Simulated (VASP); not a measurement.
# SiO2 (P3_121) in VASP: relaxation of shape and atoms at fixed volume with r2SCAN

Aim: the relaxation of shape and atoms at fixed volume of SiO2 with r2SCAN.

Program: VASP 6.6.1. These are calculated values, not measurements. Logs are shortened: lines on timing, memory, paths and dates and some standing lists are left out, and cuts for length are marked.

## 1. The cell of the first run

It takes space group P3_121 (No. 152, trigonal). The conventional cell has a = 4.697 Å, b = 4.697 Å, c = 5.232 Å, α = 90.00°, β = 90.00°, γ = 120.00°. Within 2.1 Å of Si (site symmetry 2) lie 4 O at 1.59 to 1.60 Å. Within 2.1 Å of O (site symmetry 1) lie 2 Si at 1.59 to 1.60 Å.

## 2. Relaxation of shape and atoms at fixed volume, r2SCAN (11.11 Å³/atom)

Input file POSCAR:

```
SiO2
1.0
    4.6966568452      0.0000000000      0.0000000000
   -2.3483284226      4.0674241408      0.0000000000
    0.0000000000      0.0000000000      5.2324747877
Si O
3 6
Direct
    0.5447634683      0.5447634683      0.0000000000
    0.0000000000      0.4552365317      0.6666666667
    0.4552365317      0.0000000000      0.3333333333
    0.2907235318      0.4048265602      0.7678591867
    0.5951734398      0.8858969716      0.1011925201
    0.1141030284      0.7092764682      0.4345258534
    0.4048265602      0.2907235318      0.2321408133
    0.7092764682      0.1141030284      0.5654741466
    0.8858969716      0.5951734398      0.8988074799
```

Input file INCAR.step1:

```
SYSTEM = SiO2
ALGO = Normal ; EDIFF = 1E-5
EDIFFG = -0.005 ; ENCUT = 660
GGA = PE ; GGA_COMPAT = .False.
IBRION = 2 ; ISIF = 3
ISMEAR = 0 ; LASPH = .True.
LCHARG = .False. ; LREAL = .False.
LWAVE = .True. ; NELM = 120
NELMIN = 4 ; NSW = 100
PREC = Accurate ; SIGMA = 0.02
```

Input file INCAR.step2:

```
SYSTEM = SiO2
ALGO = Normal ; EDIFF = 1E-7
EDIFFG = -0.01 ; ENCUT = 660
GGA_COMPAT = .False. ; IBRION = 2
ISIF = 4 ; ISMEAR = 0
ISTART = 1 ; LASPH = .True.
LCHARG = .False. ; LMIXTAU = .True.
LREAL = .False. ; LWAVE = .False.
METAGGA = R2SCAN ; NELM = 120
NELMIN = 4 ; NSW = 50
PREC = Accurate ; SIGMA = 0.02
```

Input file KPOINTS:

```
k-points
0
Gamma
  6 6 4
  0 0 0
```

Potentials or basis: VASP PAW PBE potentials, release 64 (Si, O).

Started as:

```sh
$ cat potpaw_PBE.64/Si/POTCAR potpaw_PBE.64/O/POTCAR > POTCAR
$ cp INCAR.step1 INCAR
$ mpirun -np 1 vasp_std > vasp.out
$ cp INCAR.step2 INCAR
$ mpirun -np 1 vasp_std > vasp.out
```

OUTCAR:

```text
SYSTEM = SiO2
   EDIFF = 1E-7
   EDIFFG = -0.01
   ENCUT = 660
   IBRION = 2
   ISIF = 4
   ISMEAR = 0
   ISTART = 1
   LASPH = .True.
   LREAL = .False.
   METAGGA = R2SCAN
   NELM = 120
   NELMIN = 4
   NSW = 50
   PREC = Accurate

 ion  position               nearest neighbor table
   1  0.545  0.545  0.000-   5 1.59   9 1.59   7 1.60   4 1.60   3 2.95   3 2.95   2 2.95   2 2.95

   2  0.000  0.455  0.667-   4 1.59   8 1.59   9 1.60   6 1.60   1 2.95   1 2.95   3 2.95   3 2.95

   3  0.455  0.000  0.333-   7 1.59   6 1.59   5 1.60   8 1.60   1 2.95   1 2.95   2 2.95   2 2.95

   4  0.291  0.405  0.768-   2 1.59   1 1.60
   5  0.595  0.886  0.101-   1 1.59   3 1.60
   6  0.114  0.709  0.435-   3 1.59   2 1.60
   7  0.405  0.291  0.232-   3 1.59   1 1.60
   8  0.709  0.114  0.565-   2 1.59   3 1.60
   9  0.886  0.595  0.899-   1 1.59   2 1.60

  LATTYP: Found a hexagonal cell.
 ALAT       =     4.6966568452
 C/A-ratio  =     1.1140849673

  Lattice vectors:

 A1 = (   4.6966568452,   0.0000000000,   0.0000000000)
 A2 = (  -2.3483284226,   4.0674241408,   0.0000000000)
 A3 = (   0.0000000000,   0.0000000000,   5.2324747877)

Analysis of symmetry for initial positions (statically):
=====================================================================
 Subroutine PRICEL returns:
 Original cell was already a primitive cell.

 Routine SETGRP: Setting up the symmetry group for a
 hexagonal supercell.

 Subroutine GETGRP returns: Found  6 space group operations
 (whereof  2 operations were pure point group operations)
 out of a pool of 24 trial point group operations.

The static configuration has the point symmetry C_2 .
 The point group associated with its full space group is D_3 .

Analysis of symmetry for dynamics (positions and initial velocities):
=====================================================================
 Subroutine PRICEL returns:
 Original cell was already a primitive cell.

 Routine SETGRP: Setting up the symmetry group for a
 hexagonal supercell.

 Subroutine GETGRP returns: Found  6 space group operations
 (whereof  2 operations were pure point group operations)
 out of a pool of 24 trial point group operations.

The dynamic configuration has the point symmetry C_2 .
 The point group associated with its full space group is D_3 .

 Subroutine INISYM returns: Found  6 space group operations
 (whereof  2 operations are pure point group operations),
 and found     1 'primitive' translations

----------------------------------------------------------------------------------------

                                     Primitive cell

  volume of cell :      99.9575

  direct lattice vectors                    reciprocal lattice vectors
     4.696656845  0.000000000  0.000000000     0.212917408  0.122927923  0.000000000
    -2.348328423  4.067424141  0.000000000     0.000000000  0.245855845  0.000000000
     0.000000000  0.000000000  5.232474788     0.000000000  0.000000000  0.191114155

  length of vectors
     4.696656845  4.696656845  5.232474788     0.245855845  0.245855845  0.191114155

  position of ions in fractional coordinates (direct lattice)
     0.544763468  0.544763468  0.000000000
     0.000000000  0.455236532  0.666666667
     0.455236532  0.000000000  0.333333333
     0.290723532  0.404826560  0.767859187
     0.595173440  0.885896972  0.101192520
     0.114103028  0.709276468  0.434525853
     0.404826560  0.290723532  0.232140813
     0.709276468  0.114103028  0.565474147
     0.885896972  0.595173440  0.898807480

  ion indices of the primitive-cell ions
   primitive index   ion index
                 1           1
                 2           2
                 3           3
                 4           4
                 5           5
                 6           6
                 7           7
                 8           8
                 9           9

----------------------------------------------------------------------------------------

 KPOINTS: k-points

Automatic generation of k-mesh.
 Grid dimensions read from file:
 generate k-points for:    6    6    4

 Generating k-lattice:

  Cartesian coordinates                     Fractional coordinates (reciprocal lattice)
     0.035486235  0.020487987  0.000000000     0.166666667  0.000000000  0.000000000
     0.000000000  0.040975974  0.000000000     0.000000000  0.166666667  0.000000000
     0.000000000  0.000000000  0.047778539     0.000000000  0.000000000  0.250000000

  Length of vectors
     0.040975974  0.040975974  0.047778539

  Shift w.r.t. Gamma in fractional coordinates (k-lattice)
     0.000000000  0.000000000  0.000000000

 Subroutine IBZKPT returns following result:
 ===========================================

 Found     24 irreducible k-points:

 Following reciprocal coordinates:
            Coordinates               Weight
  0.000000  0.000000  0.000000      1.000000
  0.166667  0.000000  0.000000      6.000000
  0.333333  0.000000  0.000000      6.000000
  0.500000  0.000000  0.000000      3.000000
  0.166667  0.166667  0.000000      6.000000
  0.333333  0.166667  0.000000     12.000000
[... 16 lines left out ...]
  0.333333  0.166667  0.500000     12.000000
  0.333333  0.333333  0.500000      2.000000
   k-points           NKPTS =     24   k-points in BZ     NKDIM =     24   number of bands    NBANDS=     29
   number of dos      NEDOS =    301   number of ions     NIONS =      9
   total plane-waves  NPLWV =  76800
   dimension x,y,z NGX =    40 NGY =   40 NGZ =   48
   dimension x,y,z NGXF=    80 NGYF=   80 NGZF=   96
   ions per type =               3   6
   NGX,Y,Z   is equivalent  to a cutoff of  14.16, 14.16, 15.25 a.u.
   NGXF,Y,Z  is equivalent  to a cutoff of  28.32, 28.32, 30.50 a.u.
 SYSTEM =  SiO2
   PREC   = accura    normal or accurate (medium, high low for compatibility)
   ISTART =      1    job   : 0-new  1-cont  2-samecut
   ICHARG =      0    charge: 1-file 2-atom 10-const
   ISPIN  =      1    spin polarized calculation?
   LNONCOLLINEAR =      F non collinear calculations
   LSORBIT =      F    spin-orbit coupling
   LASPH  =      T    aspherical Exc in radial PAW
   ENCUT  =  660.0 eV  48.51 Ry    6.96 a.u.   9.84  9.84 10.96*2*pi/ulx,y,z
   NELM   =    120;   NELMIN=  4; NELMDL=  0     # of ELM steps
   EDIFF  = 0.1E-06   stopping-criterion for ELM
   LREAL  =      F    real-space projection
   EDIFFG = -.1E-01   stopping-criterion for IOM
   NSW    =     50    number of steps for IOM
   IBRION =      2    ionic relax: 0-MD 1-quasi-New 2-CG
   NFREE  =      1    steps in history (QN), initial steepest desc. (CG)
   ISIF   =      4    stress and relaxation
   ISYM   =      2    0-nonsym 1-usesym 2-fastsym
   POTIM  = 0.5000    time-step for ionic-motion
   TEBEG  =    0.0;   TEEND  =   0.0 temperature during run
   PSTRESS=    0.0 pullay stress
   NELECT =      48.0000    total number of electrons
   NUPDOWN=      -1.0000    fix difference up-down
   EMIN   =  10.00;   EMAX   =-10.00  energy-range for DOS
   EFERMI =   0.00;   METHOD = LEGACY
   ISMEAR =     0;   SIGMA  =   0.02  broadening in eV -4-tet -1-fermi 0-gaus
   EFERMI_NEDOS =   21; number of points for ismear=-14 and -15
   IALGO  =     38    algorithm
   IMIX   =      4    mixing-type and parameters
     AMIX     =   0.40;   BMIX     =  1.00
     AMIX_MAG =   1.60;   BMIX_MAG =  1.00
  volume/ion in A,a.u.               =      11.11        74.95
  Fermi-wavevector in a.u.,A,eV,Ry     =   1.281986  2.422603 22.361028  1.643489
  Thomas-Fermi vector in A             =   2.414324
   LORBIT       =      0    0 simple, 1 ext, 2 COOP (PROOUT), +10 PAW based schemes
   METAGGA = R2SCAN    functional components
   LHFCALC =     F    Hartree Fock is set to
   AEXX    =    0.0000 exact exchange contribution
   IVDW    =     0    specifies the selected vdW correction
   LEPSILON=     F    determine dielectric tensor
   LRPA    =     F    only Hartree local field effects (RPA)
 conjugate gradient relaxation of ions
 non-spin polarized calculation
 Gauss-broadening in eV      SIGMA  =   0.02
  energy-cutoff  :      660.00
  volume of cell :       99.96
 maximum number of plane-waves:      3864
 NGX is ok and might be reduce to    40
   NGX = 19   NGY = 19   NGZ = 21

--------------------------------------- Ionic step        1  -------------------------------------------

 number of electron      47.9999997 magnetization

 Free energy of the ion-electron system (eV)
  ---------------------------------------------------
  ext. energy  EPLUGINS =         0.00000000
  ---------------------------------------------------
  free energy    TOTEN  =       -89.12391643 eV

  energy without entropy =      -89.12391643  energy(sigma->0) =      -89.12391643

------------------------ aborting loop because EDIFF is reached ----------------------------------------

  FORCE on cell =-STRESS in cart. coord.  units (eV):
  Direction    XX          YY          ZZ          XY          YZ          ZX
  --------------------------------------------------------------------------------------
  -------------------------------------------------------------------------------------
  Total        7.9862747      7.9862747      8.1910655      0.0000000      0.0000000      0.0000000
  in kB      128.0086718    128.0086718    131.2911777      0.0000000      0.0000000      0.0000000
  external PRESSURE =     129.1028404 kB  Pullay stress =       0.0000000 kB
[... 110 lines left out ...]
  FREE ENERGIE OF THE ION-ELECTRON SYSTEM (eV)
  ---------------------------------------------------
  free  energy   TOTEN  =       -89.1770923103 eV

  energy  without entropy=      -89.1770923103  energy(sigma->0) =      -89.17709231

[... ionic steps 4 to 11 ...]

--------------------------------------- Ionic step       12  -------------------------------------------

 number of electron      48.0000000 magnetization

------------------------ aborting loop because EDIFF is reached ----------------------------------------

  FORCE on cell =-STRESS in cart. coord.  units (eV):
  Direction    XX          YY          ZZ          XY          YZ          ZX
  --------------------------------------------------------------------------------------
  -------------------------------------------------------------------------------------
  Total        4.2265881      4.2265881      4.1720295      0.0000000      0.0000000      0.0000000
  in kB       67.7462202     67.7462202     66.8717238      0.0000000      0.0000000      0.0000000
  external PRESSURE =      67.4547214 kB  Pullay stress =       0.0000000 kB
[... 71 lines left out ...]
  energy  without entropy=      -89.1885677696  energy(sigma->0) =      -89.18856777

--------------------------------------- Ionic step       14  -------------------------------------------

 number of electron      48.0000000 magnetization

 Free energy of the ion-electron system (eV)
  ---------------------------------------------------
  ext. energy  EPLUGINS =         0.00000000
  ---------------------------------------------------
  free energy    TOTEN  =       -89.18857579 eV

  energy without entropy =      -89.18857579  energy(sigma->0) =      -89.18857579

 E-fermi :   1.8425     XC(G=0): -10.4809

 val. band max:        1.6999117998   @ k =   0.3333   0.3333   0.0000
 cond. band min:       8.7960860943   @ k =   0.0000   0.0000   0.0000
 fundamental gap:      7.0961742944
 Fermi energy:         1.8424757488

 k-point     1 :       0.0000    0.0000    0.0000
  band No.  band energies     occupation
      1     -18.9157      2.00000
      2     -17.2392      2.00000
      3     -17.2392      2.00000
      4     -16.5633      2.00000
      5     -16.5633      2.00000
      6     -16.4222      2.00000
[... 793 lines left out ...]
  FREE ENERGIE OF THE ION-ELECTRON SYSTEM (eV)
  ---------------------------------------------------
  free  energy   TOTEN  =       -89.1885757925 eV

  energy  without entropy=      -89.1885757925  energy(sigma->0) =      -89.18857579

 reached required accuracy - stopping structural energy minimisation
```

Wall time 2.1 h (1 thread of Intel Xeon 8259CL, shared host); peak memory 0.33 GiB.

Results:

```
Free energy                  : -89.1886 eV
Energy gained by relaxing    : 7.2 meV/atom
Ionic steps                  : 14
Pressure after relaxing      : 6.7 GPa
Largest force after relaxing : 0.006 eV/Å
Band gap on the k mesh       : 7.10 eV (least direct gap 7.25 eV)
```

Forces on the atoms (eV/Å):
```
Si  -0.003 -0.006  0.000
Si  -0.003  0.006  0.000
Si   0.006  0.000  0.000
O    0.000  0.000  0.000
O    0.000  0.000  0.000
O    0.000  0.000  0.000
O    0.000  0.000  0.000
O    0.000  0.000  0.000
O    0.000  0.000  0.000
```

The path:
| step | energy change (eV) | largest force (eV/Å) | pressure (GPa) | volume (Å³) |
| --- | --- | --- | --- | --- |
| 1 | 0.0000 | 0.4854 | 12.91 | 99.96 |
| 2 | -0.0465 | 0.1939 | 9.55 | 99.96 |
| 3 | -0.0532 | 0.1481 | 7.72 | 99.96 |
| 4 | -0.0595 | 0.2070 | 7.31 | 99.96 |
| 5 | -0.0606 | 0.2630 | 7.05 | 99.96 |
| 6 | -0.0630 | 0.1566 | 6.92 | 99.96 |
| 7 | -0.0645 | 0.0193 | 6.72 | 99.96 |
| 8 | -0.0645 | 0.0204 | 6.71 | 99.96 |
| 9 | -0.0645 | 0.0183 | 6.72 | 99.96 |
| 10 | -0.0646 | 0.0126 | 6.73 | 99.96 |
| 11 | -0.0646 | 0.0127 | 6.75 | 99.96 |
| 12 | -0.0647 | 0.0148 | 6.75 | 99.96 |
| 13 | -0.0647 | 0.0105 | 6.75 | 99.96 |
| 14 | -0.0647 | 0.0064 | 6.74 | 99.96 |

Final structure:
```
Si O
1.0
     4.68564    0.00000    0.00000
    -2.34282    4.05788    0.00000
     0.00000    0.00000    5.25711
Si O
3 6
Direct
  0.54963 0.54963 0.00000
  0.00000 0.45037 0.66667
  0.45037 0.00000 0.33333
  0.29729 0.40136 0.76370
  0.59864 0.89593 0.09703
  0.10407 0.70271 0.43036
  0.40136 0.29729 0.23630
  0.70271 0.10407 0.56964
  0.89593 0.59864 0.90297
```

Caveat: the PAW data sets were made with another functional, which shifts forces and pressure a little. A k mesh can miss the band edges.
